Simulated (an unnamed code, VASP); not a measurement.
**CdTe in VASP and in the unnamed code**

```xyz
2
Lattice="0.0000 3.2050 3.2050 3.2050 0.0000 3.2050 3.2050 3.2050 0.0000" Properties=species:S:1:pos:R:3 pbc="T T T"
Cd   -0.1000    0.0000    0.0000
Te    1.6025    1.6025    1.6025
```

Alike in both runs: task single point; functional revPBE; k mesh 5 × 5 × 5; no spin polarisation.

|  | VASP | unnamed code |
| --- | --- | --- |
| version | VASP 6.6.1 | unnamed code |
| potentials or method | VASP PAW PBE potentials, release 64 (Cd, Te), cutoff 520 eV | plane waves, PAW |
| occupations | gaussian, width 0.01 eV | fixed |
| valence electrons in the cell | 18 | 36 |

```csv
,VASP,unnamed code,unnamed code less VASP
rms of the force components (eV/Å),0.309,0.304,-0.0043
```

VASP's potentials were made for PBE, not for revPBE. Atom by atom the forces differ by 0.004 eV/Å (rms over components). VASP's potentials hold 18 valence electrons a cell and the unnamed code's 36, so a difference there can come from the potentials and not from the codes.

Neither program's run includes spin-orbit coupling.
